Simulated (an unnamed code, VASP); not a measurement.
**GaN: VASP beside the unnamed code**

```
Ga N
1.0
     3.18049    0.00000    0.00000
     0.00000    4.49789    0.00000
     0.00000    0.00000   19.18050
Ga N
3 3
Direct
  0.25000 0.09269 0.42539
  0.75000 0.63798 0.50000
  0.25000 0.09269 0.57461
  0.75000 0.89107 0.41530
  0.25000 0.39452 0.50000
  0.75000 0.89107 0.58470
```

Alike in both runs: task single point; functional r2SCAN; k mesh 8 × 6 × 1; occupations fermi-dirac, width 0.02 eV; no spin polarisation.

```csv
,VASP,unnamed code
version,VASP 6.6.1,unnamed code
potentials or method,"VASP PAW PBE potentials, release 64 (Ga_d, N)","PAW with the unnamed code's default frozen-core files, scalar-relativistic"
plane-wave cutoff (eV),520,500
valence electrons in the cell,54,54
```

|  | VASP | unnamed code | unnamed code less VASP |
| --- | --- | --- | --- |
| gap on the k mesh at the Fermi level (eV) | 1.57 | 1.58 | +0.011 |
| rms of the force components (eV/Å) | 0.036 | 0.004 | -0.0322 |

VASP's potentials were made for PBE, not for r2SCAN. The functional is the same, so the differences come from potentials, cutoffs and numerics. The unnamed code's warnings: slab cell height set, structure snapped to symmetry.

Cost of the runs:

|  | VASP | unnamed code |
| --- | --- | --- |
| wall time | not given | 21 s |
| run on | 1 core | 2 threads |
| processor | Intel Xeon 8259CL | Intel Xeon 6975P-C (Granite Rapids) |
| launch command | `mpirun -np 1 vasp_std > vasp.out` | `dft run input.yaml --threads 2 --pin off --max-ram 4096MiB --backend cpu --events-out ev --progress --plain --runs-dir out` |

Each run was timed once on a shared host, so it is rough. A time includes anything else that the run computed. The unnamed code was a development build. These times show the scale of the cost.
